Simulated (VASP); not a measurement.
# Al17N15 (a cell with a defect) in VASP: a series of runs

The runs below take Al17N15 (a cell with a defect) through single point, with PBE.

Program: VASP 6.6.1. These are calculated values, not measurements. Logs are shortened: lines on timing, memory, paths and dates and some standing lists are left out, and cuts for length are marked.

**1. The cell of the first run**

The cell holds a defect, 32 atoms: a = 6.260 Å, b = 6.260 Å, c = 10.035 Å, α = 90.00°, β = 90.00°, γ = 120.00°.

**2. Single point, PBE, collinear spin**

Contents of INCAR:

```
SYSTEM = Al17N15
  PREC = Accurate
  ENCUT = 520
  EDIFF = 1E-6
  ISMEAR = -1
  SIGMA = 0.01
  LREAL = Auto
  LASPH = .TRUE.
  NELM = 200
  ALGO = Normal
  ISIF = 2
  LWAVE = .FALSE.
  LCHARG = .FALSE.
  ISPIN = 2
  MAGMOM = 0 0 0 0 0 0.03 0 0 0 0.02 0 0 0 0 0.12 0 0 0.18 0 0 0 0.05 0.01 0 0 0.04 0 0 0 0 0 0
  LORBIT = 11
  NUPDOWN = 1.0
  GGA = PE
  NELECT = 125.0
  NBANDS = 89
  GGA_COMPAT = .FALSE.
```

Contents of KPOINTS:

```
Automatic mesh
0
G
  1 1 1
  0 0 0
```

Contents of POSCAR:

```
Al17N15
1.0
    6.2595139128      0.0000000578      0.0000000000
   -3.1297570064      5.4208980350      0.0000000000
    0.0000000000      0.0000000000     10.0348065929
Al N
17 15
Direct
    0.3362960367      0.1609943372      0.2566126631
    0.1634481595      0.3404007001      0.5033044518
    0.3324260140      0.1733390715      0.7504996724
    0.1707336902      0.3306622376      1.0087842703
    0.3367840554      0.6611356769      0.2600276524
    0.1701767958      0.8591855459      0.5080776989
    0.3286124792      0.6621246231      0.7565862824
    0.1958000919      0.8444682524      0.9913971710
    0.8393436748      0.1645992020      0.2591147430
    0.6518202566      0.3409604371      0.5048210053
    0.8420455702      0.1752170402      0.7557350577
    0.6546716359      0.3016881697      0.9892816821
    0.8533129671      0.6363572291      0.1594872808
    0.6384571132      0.8648341034      0.5292854036
    0.8072830730      0.7118325076      0.3811638635
    0.8346909617      0.6703505992      0.7549502622
    0.6673287715      0.8348852389      1.0020531396
    0.3296323438      0.1802946886      0.4428943100
    0.1725593993      0.3284064999      0.1973659108
    0.3301874707      0.1689947574      0.9375298901
    0.1679698560      0.3362231682      0.6927428817
    0.3227991958      0.6807438128      0.4487917903
    0.1954722568      0.8340581019      0.1793364975
    0.3389879039      0.6598635938      0.9438994714
    0.1694658192      0.8359496893      0.7002895838
    0.8231990981      0.1799483880      0.4481509218
    0.6588339025      0.2951387448      0.1766709739
    0.8423447309      0.1622572801      0.9430797713
    0.6707783529      0.3373492608      0.6990149876
    0.6859295891      0.8161438437      0.2036427968
    0.8379202169      0.6604887459      0.9579404833
    0.6657891258      0.8373830150      0.7094434690
```

Potentials or basis: VASP PAW PBE potentials, release 64 (Al, N).

Run with:

```sh
> cat potpaw_PBE.64/Al/POTCAR potpaw_PBE.64/N/POTCAR > POTCAR
> mpirun -np 1 vasp_gam > vasp.out
```

OUTCAR:

```text
SYSTEM = Al17N15
   PREC = Accurate
   ENCUT = 520
   EDIFF = 1E-6
   ISMEAR = -1
   LREAL = Auto
   LASPH = .TRUE.
   NELM = 200
   ISIF = 2
   ISPIN = 2
   LORBIT = 11
   NUPDOWN = 1.0
   GGA = PE
   NELECT = 125.0

 ion  position               nearest neighbor table
   1  0.336  0.161  0.257-  18 1.88  19 1.89  27 1.93  23 1.94   6 3.01  10 3.02   4 3.08   9 3.12
                             2 3.13   5 3.13   5 3.13   9 3.14   8 3.17  12 3.19  13 3.26  13 3.31
   2  0.163  0.340  0.503-  18 1.87  21 1.90  22 1.93  26 1.93   5 3.00   9 3.02   6 3.03  10 3.06
                            11 3.07   3 3.08   7 3.08   1 3.13  14 3.15  14 3.15  10 3.20   6 3.23
   3  0.332  0.173  0.750-  21 1.87  20 1.88  25 1.90  29 1.91   6 2.97  12 2.97   8 3.01  10 3.01
                             7 3.07  11 3.08   2 3.08   4 3.12  16 3.13  16 3.13  11 3.18   7 3.19
   4  0.171  0.331  0.009-  20 1.88  19 1.89  28 1.90  24 1.90   1 3.08   9 3.09   5 3.09  11 3.10
                             7 3.10   3 3.12  17 3.13   8 3.13  12 3.13  17 3.13   8 3.15  12 3.15
   5  0.337  0.661  0.260-  23 1.89  22 1.90  19 1.91  30 1.98   2 3.00  15 3.05   4 3.09   9 3.11
                            13 3.12   1 3.13   1 3.13   9 3.15  17 3.15  14 3.18   6 3.18   8 3.22
   6  0.170  0.859  0.508-  18 1.86  22 1.89  25 1.93  15 2.35  14 2.92   3 2.97   1 3.01  10 3.02
                             2 3.03  16 3.08   7 3.15   5 3.18   2 3.23  10 3.24  14 3.35
   7  0.329  0.662  0.757-  21 1.88  24 1.88  32 1.89  25 1.89  14 2.85   8 2.91  11 3.05   3 3.07
                            17 3.07   2 3.08   4 3.10  16 3.12  16 3.14   6 3.15   3 3.19  11 3.21
   8  0.196  0.844  0.991-  24 1.84  20 1.85  23 1.89  31 1.97  13 2.52  12 2.87   7 2.91  17 2.98
                             3 3.01  16 3.08   4 3.13   4 3.15   1 3.17   5 3.22  17 3.28
   9  0.839  0.165  0.259-  27 1.88  26 1.90  19 1.91  30 1.97  15 3.00   2 3.02  13 3.08   4 3.09
                             5 3.11   1 3.12   1 3.14  17 3.14   5 3.15  10 3.16  14 3.18  12 3.22
  10  0.652  0.341  0.505-  18 1.85  26 1.89  29 1.95  15 2.37  14 2.95   3 3.01   6 3.02   1 3.02
                             2 3.06  16 3.08   9 3.16  11 3.17   2 3.20   6 3.24  14 3.33
  11  0.842  0.175  0.756-  21 1.88  28 1.88  32 1.89  29 1.90  14 2.84  12 2.90   7 3.05   2 3.07
                             3 3.08  17 3.08   4 3.10  16 3.12  16 3.14  10 3.17   3 3.18   7 3.21
  12  0.655  0.302  0.989-  28 1.84  20 1.84  27 1.88  31 1.97  13 2.50   8 2.87  11 2.90  17 2.97
                             3 2.97  16 3.09   4 3.13   4 3.15   1 3.19   9 3.22  17 3.30
  13  0.853  0.636  0.159-  27 1.86  23 1.87  30 1.93  31 2.03  15 2.32  12 2.50   8 2.52  17 2.62
                             9 3.08   5 3.12   1 3.26   1 3.31
  14  0.638  0.865  0.529-  32 1.83  22 1.90  26 1.90  15 2.29  11 2.84   7 2.85   6 2.92  10 2.95
                            16 3.10   2 3.15   2 3.15   5 3.18   9 3.18  10 3.33   6 3.35
  15  0.807  0.712  0.381-  30 2.16  14 2.29  13 2.32   6 2.35  10 2.37   9 3.00   5 3.05   1 3.33

  16  0.835  0.670  0.755-  32 1.88  29 1.89  25 1.90  31 2.04  17 3.06   6 3.08   8 3.08  10 3.08
                            12 3.09  14 3.10   7 3.12  11 3.12   3 3.13   3 3.13  11 3.14   7 3.14
  17  0.667  0.835  0.002-  28 1.87  24 1.87  31 1.92  30 2.03  13 2.62  12 2.97   8 2.98  16 3.06
                             7 3.07  11 3.08   4 3.13   4 3.13   9 3.14   5 3.15   8 3.28  12 3.30
  18  0.330  0.180  0.443-  10 1.85   6 1.86   2 1.87   1 1.88
  19  0.173  0.328  0.197-   1 1.89   4 1.89   9 1.91   5 1.91
  20  0.330  0.169  0.938-  12 1.84   8 1.85   3 1.88   4 1.88
  21  0.168  0.336  0.693-   3 1.87  11 1.88   7 1.88   2 1.90
[... 332 lines left out ...]

 spin component 2

 k-point     1 :       0.0000    0.0000    0.0000
  band No.  band energies     occupation
      1      -8.7861      1.00000
      2      -8.0393      1.00000
      3      -7.8054      1.00000
      4      -7.0098      1.00000
      5      -6.9392      1.00000
      6      -6.9298      1.00000
[... 66 lines left out ...]
     73      11.8275      0.00000
     74      12.0810      0.00000
 [bands above 74 left out]

------------------------ aborting loop because EDIFF is reached ----------------------------------------

  FORCE on cell =-STRESS in cart. coord.  units (eV):
  Direction    XX          YY          ZZ          XY          YZ          ZX
  --------------------------------------------------------------------------------------
  -------------------------------------------------------------------------------------
  Total       15.2524595     16.4315781     -3.9547414      1.1709029      5.2351798     -7.3262792
  in kB       71.7677957     77.3159332    -18.6083477      5.5094802     24.6332280    -34.4725325
  external PRESSURE =      43.4917937 kB  Pullay stress =       0.0000000 kB

 VOLUME and BASIS-vectors are now :
 -----------------------------------------------------------------------------
  energy-cutoff  :      520.00
  volume of cell :      340.50
      direct lattice vectors                 reciprocal lattice vectors
     6.259513913  0.000000058  0.000000000     0.159756813  0.092235641  0.000000000
    -3.129757006  5.420898035  0.000000000    -0.000000002  0.184471279  0.000000000
     0.000000000  0.000000000 10.034806593     0.000000000  0.000000000  0.099653141

 POSITION                                       TOTAL-FORCE (eV/Angst)
 -----------------------------------------------------------------------------------
      1.60118      0.87273      2.57506         0.493055     -0.295016     -2.000376
     -0.04227      1.84528      5.05056        -0.732152      0.438548      0.164317
      1.53832      0.93965      7.53112         0.177028     -0.086178      0.231403
      0.03382      1.79249      0.08815        -0.100677      0.075935     -0.797590
      0.03891      3.58395      2.60933        -0.009187      0.302820     -1.535787
     -1.62382      4.65756      5.09846         0.922906     -0.094753      0.803995
[... 24 lines left out ...]
      3.17780      3.58044      9.61275         0.301545     -0.168581      0.815614
      1.54671      4.53937      7.11913        -0.520793      0.327370      0.641565
 -----------------------------------------------------------------------------------
    total drift:                                0.007144      0.016768      0.005940

  FREE ENERGIE OF THE ION-ELECTRON SYSTEM (eV)
  ---------------------------------------------------
  free  energy   TOTEN  =      -222.1705607125 eV

  energy  without entropy=     -222.1705607125  energy(sigma->0) =     -222.17056071

 total charge

# of ion       s       p       d       tot
------------------------------------------
    1        0.336   0.421   0.000   0.757
    2        0.335   0.429   0.000   0.764
    3        0.341   0.450   0.000   0.791
    4        0.337   0.435   0.000   0.772
    5        0.335   0.418   0.000   0.753
    6        0.375   0.435   0.000   0.809
[... 24 lines left out ...]
   31        1.192   2.647   0.000   3.839
   32        1.201   2.698   0.000   3.899
--------------------------------------------------
tot         24.044  47.599   0.000  71.642

 magnetization (x)

# of ion       s       p       d       tot
------------------------------------------
    1       -0.001  -0.001   0.000  -0.002
    2       -0.001  -0.001   0.000  -0.002
    3       -0.000  -0.000   0.000  -0.000
    4       -0.000   0.000   0.000   0.000
    5       -0.000   0.001   0.000   0.001
    6        0.007   0.040   0.000   0.047
[... 24 lines left out ...]
   31       -0.000  -0.000   0.000  -0.000
   32        0.000   0.000   0.000   0.000
--------------------------------------------------
tot          0.025   0.423   0.000   0.448
```

OSZICAR:

```text
N       E                     dE             d eps       ncg     rms          rms(c)
DAV:   1     0.852038486303E+03    0.85204E+03   -0.65976E+04   356   0.134E+03
DAV:   2    -0.165175665113E+03   -0.10172E+04   -0.94603E+03   464   0.297E+02
DAV:   3    -0.258685850046E+03   -0.93510E+02   -0.92113E+02   432   0.927E+01
DAV:   4    -0.260540512801E+03   -0.18547E+01   -0.18469E+01   424   0.144E+01
DAV:   5    -0.260568783104E+03   -0.28270E-01   -0.28241E-01   432   0.178E+00    0.345E+01
DAV:   6    -0.221981752645E+03    0.38587E+02   -0.15077E+02   408   0.346E+01    0.123E+01
DAV:   7    -0.222274891904E+03   -0.29314E+00   -0.99476E+00   440   0.832E+00    0.857E+00
DAV:   8    -0.222213692006E+03    0.61200E-01   -0.13387E+00   408   0.392E+00    0.233E+00
DAV:   9    -0.222167008086E+03    0.46684E-01   -0.24770E-01   416   0.166E+00    0.108E+00
DAV:  10    -0.222167139051E+03   -0.13097E-03   -0.53671E-02   392   0.699E-01    0.545E-01
DAV:  11    -0.222169092955E+03   -0.19539E-02   -0.44644E-03   432   0.246E-01    0.276E-01
DAV:  12    -0.222170332433E+03   -0.12395E-02   -0.20853E-03   392   0.164E-01    0.958E-02
DAV:  13    -0.222170530885E+03   -0.19845E-03   -0.39824E-04   400   0.752E-02    0.352E-02
DAV:  14    -0.222170551378E+03   -0.20493E-04   -0.58362E-05   440   0.304E-02    0.163E-02
DAV:  15    -0.222170558150E+03   -0.67721E-05   -0.18590E-05   416   0.143E-02    0.101E-02
DAV:  16    -0.222170560354E+03   -0.22038E-05   -0.35826E-06   368   0.715E-03    0.470E-03
DAV:  17    -0.222170560712E+03   -0.35895E-06   -0.10862E-06   216   0.375E-03
   1 F= -.22217056E+03 E0= -.22217056E+03  d E =-.416500E-12  mag=     1.0000
```

Wall time 3.2 min (1 thread of Intel Xeon 8481C, shared host); peak memory 0.55 GiB.

What came out:

```
Free energy                                           : -222.1706 eV
Largest force                                         : 2.641 eV/Å
Net moment                                            : 1.00 μB per cell
Site moments                                          : Al -0.00, +0.00, +0.05, +0.04, -0.01, +0.13 (each value once); N +0.16, -0.00, +0.04, +0.01, +0.00, +0.03 (each value once) μB
Valence electrons inside the program's atomic spheres : Al 0.76, 0.79, 0.77, 0.75, 0.81, 0.80, 0.82, 0.86, 0.99, 0.74 (each value once); N 3.90, 3.87, 3.92, 3.89, 3.85, 3.86, 3.80, 3.84 (each value once)
```

Forces in eV/Å, atoms in the order of the input:
```
Al   0.493 -0.295 -2.000
Al  -0.732  0.439  0.164
Al   0.177 -0.086  0.231
Al  -0.101  0.076 -0.798
Al  -0.009  0.303 -1.536
Al   0.923 -0.095  0.804
Al   0.297  0.104  0.016
Al   0.169  0.177  0.161
Al  -0.240 -0.171 -1.486
Al   0.525 -0.689  0.745
Al   0.031 -0.301  0.033
Al  -0.095 -0.195  0.148
Al   0.067  0.071  1.499
Al  -0.393  0.199  0.778
Al  -0.346  0.049 -2.618
Al   0.047 -0.038 -0.325
Al  -0.517  0.278 -0.148
N    0.615 -0.335  0.879
N   -0.477  0.305  1.159
N    0.013 -0.011 -0.241
N   -0.080  0.051 -0.474
N    0.067 -0.445  0.682
N    0.164  0.331 -0.249
N    0.159 -0.221 -0.011
N   -0.319  0.135  0.050
N    0.424  0.068  0.704
N   -0.142 -0.250 -0.215
N    0.314 -0.015 -0.065
N   -0.323  0.131  0.040
N   -0.492  0.272  0.616
N    0.302 -0.169  0.816
N   -0.521  0.327  0.642
```

Caveat: the k points lie up to 1.16 Å⁻¹ apart, too coarse for converged energies, forces and pressures; the cell carries a net charge on a neutralising background, which shifts energy and pressure; the cell is charged against a uniform background, so pressure and absolute levels hang on convention; the total moment is fixed, so each spin has its own Fermi level and the state may be an excited one.

**3. Single point, PBE**

Contents of INCAR:

```
SYSTEM = Al17N15
PREC     = Accurate       ! precision mode
ENCUT    = 520            ! plane-wave cutoff, eV
EDIFF    = 1E-6           ! SCF threshold, eV
ISMEAR   = -1             ! smearing method
SIGMA    = 0.01           ! smearing width, eV
LREAL    = Auto         
LASPH    = .True.         ! aspherical terms in the spheres
NELM     = 120            ! most SCF steps
ALGO     = Normal         ! electronic algorithm
ISIF     = 2              ! what is computed and relaxed
LWAVE    = .False.        ! write WAVECAR
LCHARG   = .False.        ! write CHGCAR
GGA      = PE             ! functional
NBANDS   = 85             ! bands
GGA_COMPAT= .False.
```

Contents of KPOINTS:

```
Automatic mesh
0
Gamma
  1 1 1
  0.25 0.25 0.25
```

Contents of POSCAR:

```
Al17N15
1.0
    6.2595139128      0.0000000578      0.0000000000
   -3.1297570064      5.4208980350      0.0000000000
    0.0000000000      0.0000000000     10.0348065929
Al N
17 15
Direct
    0.3375912447      0.1599328963      0.2539727141
    0.1610951835      0.3396746913      0.5015317141
    0.3312787409      0.1729089583      0.7490147806
    0.1698916645      0.3297006564      1.0075823466
    0.3386632971      0.6632877073      0.2588574502
    0.1652463703      0.8569742240      0.5041645467
    0.3249641260      0.6617908053      0.7569048595
    0.1899442676      0.8409173733      0.9888232870
    0.8369164437      0.1624066831      0.2580987469
    0.6509070576      0.3429076254      0.5020538106
    0.8395720988      0.1765454790      0.7566245138
    0.6586295330      0.3096091678      0.9886377744
    0.8641632082      0.6330167087      0.1801556351
    0.6360432663      0.8623467070      0.5326223733
    0.8002832399      0.7134312314      0.3886462213
    0.8309151270      0.6724924970      0.7508084760
    0.6683567052      0.8314890741      1.0035786075
    0.3274801963      0.1800212936      0.4409274058
    0.1724156025      0.3280488686      0.1963550530
    0.3307815608      0.1692810014      0.9356053386
    0.1653523770      0.3356738471      0.6916476557
    0.3198654600      0.6807755978      0.4481747296
    0.2075329533      0.8389313932      0.1720877271
    0.3371929525      0.6573587677      0.9428933042
    0.1678572711      0.8358378432      0.6981574864
    0.8198469400      0.1790923811      0.4474949693
    0.6586022790      0.2909193518      0.1720007485
    0.8417157716      0.1621775110      0.9430200857
    0.6690378560      0.3370261298      0.6972791911
    0.6840391833      0.8172948646      0.2010207111
    0.8377091392      0.6617675532      0.9518165248
    0.6600040231      0.8412950947      0.7132463382
```

Potentials or basis: VASP PAW PBE potentials, release 64 (Al, N).

Run with:

```sh
> cat potpaw_PBE.64/Al/POTCAR potpaw_PBE.64/N/POTCAR > POTCAR
> mpirun -np 1 vasp_std > vasp.out
```

It took 5.9 min on 1 thread of Intel Xeon (Emerald Rapids), shared host; peak memory 0.47 GiB.

It converged, with:

| Quantity | Value |
| --- | --- |
| Free energy | -224.4720 eV |
| Pressure | 9.3 GPa |
| Largest force | 0.482 eV/Å |
| Band gap on the k mesh | 0.50 eV |

Forces on the atoms (eV/Å):
```
Al   0.134 -0.061 -0.143
Al  -0.393  0.212 -0.022
Al   0.125 -0.054  0.038
Al  -0.093  0.057  0.039
Al   0.130 -0.062  0.156
Al   0.052 -0.122  0.041
Al   0.116 -0.077 -0.027
Al  -0.132  0.091 -0.023
Al   0.114 -0.074  0.181
Al   0.125  0.044  0.040
Al   0.104 -0.069 -0.007
Al  -0.153  0.075  0.005
Al   0.159 -0.094 -0.142
Al  -0.060  0.032 -0.356
Al  -0.172  0.044  0.055
Al   0.166 -0.087  0.014
Al  -0.135  0.062  0.034
N    0.367 -0.224  0.218
N   -0.199  0.101 -0.164
N    0.130 -0.086 -0.109
N   -0.122  0.114 -0.020
N    0.123 -0.096 -0.082
N   -0.288  0.048  0.197
N    0.191 -0.058 -0.006
N   -0.237  0.086  0.024
N    0.146 -0.006 -0.057
N   -0.157  0.211  0.170
N    0.206 -0.086 -0.065
N   -0.257  0.079  0.015
N   -0.083  0.016 -0.138
N    0.248 -0.116  0.042
N   -0.155  0.100  0.093
```

Stress tensor (GPa, compression positive):
```
 8.30  0.16 -4.17
 0.16  8.23  2.73
-4.17  2.73 11.25
```

Levels at points of the mesh, in eV from the valence-band top:
```tsv
k point	band 59	band 60	band 61	band 62	band 63	band 64	band 65	band 66	band 67	band 68
(0.25, 0.25, 0.25)	-3.72	-3.51	-3.09	-0.52	-0.30	0.74	2.10	2.47	2.79	2.86
```

Caveat: the k points lie up to 0.58 Å⁻¹ apart.
